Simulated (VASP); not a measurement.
Input of a VASP 6.6.1 run:

Contents of INCAR:

```
ALGO = Normal
DIPOL = 0.5 0.5 0.500
EDIFF = 1E-6
ENCUT = 400
GGA = PE
GGA_COMPAT = False
IDIPOL = 3
ISIF = 2
ISMEAR = 0
LASPH = True
LCHARG = False
LDIPOL = True
LREAL = False
LWAVE = False
NBANDS = 19
NELM = 120
NELMDL = -8
PREC = Accurate
SIGMA = 0.05
```

KPOINTS

```
k-points
0
Gamma
  12 12 1
```

File POSCAR:

```
TiTe2
1.0
    3.7544240630      0.0000000000      0.0000000000
   -1.8772120310      3.2514266150      0.0000000000
    0.0000000000      0.0000000000     12.4839477880
Te Ti
2 1
Direct
    0.3333333333      0.6666666667      0.3604628982
    0.6666666667      0.3333333333      0.6395371018
    0.0000000000      0.0000000000      0.5000000000
```

Potentials or basis: VASP PAW PBE potentials, release 64 (Te, Ti_sv).

The run is started by

```bash
$ cat potpaw_PBE.64/Te/POTCAR potpaw_PBE.64/Ti_sv/POTCAR > POTCAR
$ mpirun -np 1 vasp_std > vasp.out
```

Q: Predict the band gap on the k mesh.

A: Zero (bands 12 and 13 overlap by 0.55 eV).

Q: Estimate the largest force.

A: 0.012 eV/Å.

Forces in eV/Å, atoms in the order of the input:
```
Te   0.000  0.000 -0.012
Te   0.000  0.000  0.012
Ti   0.000  0.000  0.000
```

Caveat: spin-orbit coupling is left out, which moves the levels of the heavy elements.

The PBE single point behind this (3 atoms in its input) took 66 s (wall time) on one MPI rank of Intel Xeon 8481C. The host was shared, so the time is rough.
